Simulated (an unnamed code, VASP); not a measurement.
# Two plane-wave programs on Al

The input INCAR:

```
SYSTEM = Al
ALGO = Normal
EDIFF = 1E-6
ENCUT = 500
GGA = RP
GGA_COMPAT = .FALSE.
ISIF = 2
ISMEAR = -1
LASPH = .TRUE.
LCHARG = .FALSE.
LREAL = .FALSE.
LWAVE = .FALSE.
NBANDS = 10
NELM = 120
PREC = Accurate
SIGMA = 0.1
```

File KPOINTS:

```
k-points
0
G
  18 18 12
  0 0 0
```

POSCAR

```
Al
1.0
   -3.4073073133      2.9859097625      1.4157171939
    2.9859097625     -3.4073073133      1.4157171939
    2.4755330781      2.4755330781     -2.1875075800
Al
2
Direct
    0.9895291984      0.0104708016      0.0000000000
    0.7604708016      0.2395291984      0.5000000000
```

Input for the unnamed code:

```yaml
crystal:
  lattice:
    - [-3.4073073133, 2.9859097625, 1.4157171939]
    - [2.9859097625, -3.4073073133, 1.4157171939]
    - [2.4755330781, 2.4755330781, -2.18750758]
  atoms:
    - { symbol: Al, position: [0.9895291984, 0.0104708016, 0.0] }
    - { symbol: Al, position: [0.7604708016, 0.2395291984, 0.5] }
hamiltonian:
  xc: rpbe
  pseudopotentials:
    kind: paw
    paw:
      Al: "pseudopotentials/Al.paw"
basis:
  ecutwfc: 420
  fft_grid_basis: typed
kpoints:
  mp_grid: { grid: [18, 18, 12], shift: [0, 0, 0] }
magnetization:
  spin_polarized: false
scf:
  occupations: { method: fermi_dirac, width: 0.1 }
  lower_state_search: "off"
output:
  stress: true
```

Alike in both runs: task single point; functional RPBE; k mesh 18 × 18 × 12; occupations fermi-dirac, width 0.1 eV; no spin polarisation.

|  | VASP | unnamed code |
| --- | --- | --- |
| version | VASP 6.6.1 | unnamed code |
| potentials or method | VASP PAW PBE potentials, release 64 (Al) | plane waves (420 eV) with PAW, scalar-relativistic |
| plane-wave cutoff (eV) | 500 | 420 |
| valence electrons in the cell | 6 | 6 |

|  | VASP | unnamed code | unnamed code less VASP |
| --- | --- | --- | --- |
| pressure (GPa) | -4.6 | -4.5 | +0.13 |
| traceless stress, the component that is largest in VASP (GPa) | 0.26 | 0.25 | -0.008 |

VASP's potentials were made for PBE, not for RPBE. The functional is the same, so the differences come from potentials, cutoffs and numerics.

Cost of the runs:

|  | unnamed code | VASP |
| --- | --- | --- |
| wall time | 8.9 s | not given |
| run on | 2 threads | 1 core |
| processor | Arm Neoverse V1 | AMD EPYC 9755 |
| launch command | not recorded | `mpirun -np 1 vasp_std > vasp.out` |

Each run was timed once on a host shared with other jobs, which can slow it. A time includes anything else that the run computed. The unnamed code was a development build. These times show the scale of the cost.
